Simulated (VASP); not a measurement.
CaO: single point with r2SCAN

The system is CaO.

```xyz
2
Lattice="0.0000 2.3976 2.3976 2.3976 0.0000 2.3976 2.3976 2.3976 0.0000" Properties=species:S:1:pos:R:3 pbc="T T T"
Ca    0.0000    0.0000    0.0000
O     2.3976    2.3976    2.3976
```

```yaml
Program: VASP 6.6.1
Task: single point
Functional: r2SCAN
Potentials_or_basis: VASP PAW PBE potentials, release 64 (Ca_sv, O)
Cutoff: 660 eV
k_mesh: 6 × 6 × 6
Occupations: methfessel-paxton, width 0.2 eV
Spin: no spin polarisation
Dipole_correction: no
Further_INCAR_settings: ALGO = Normal; EDIFF = 1e-06; NBANDS = 15
```

The pressure is 0.9 GPa and the band gap on the k mesh is 4.19 eV (least direct gap 4.56 eV).

Levels at points of the mesh, in eV from the valence-band top:
```csv
k point,band 6,band 7,band 8,band 9,band 10,band 11
"(0.00, 0.00, 0.00)",0.00,0.00,0.00,5.49,6.87,6.87
"(0.50, 0.00, 0.00)",-2.62,-1.21,-1.21,7.73,9.09,9.09
"(0.50, 0.50, 0.00)",-1.29,-0.37,-0.37,4.19,8.82,9.67
```

Run time: 60 s on 1 thread of Intel Xeon 8481C (shared host), peak memory 0.17 GiB.

Caveat: the PAW data sets were made with another functional, which shifts forces and pressure a little. A k mesh can miss the band edges.
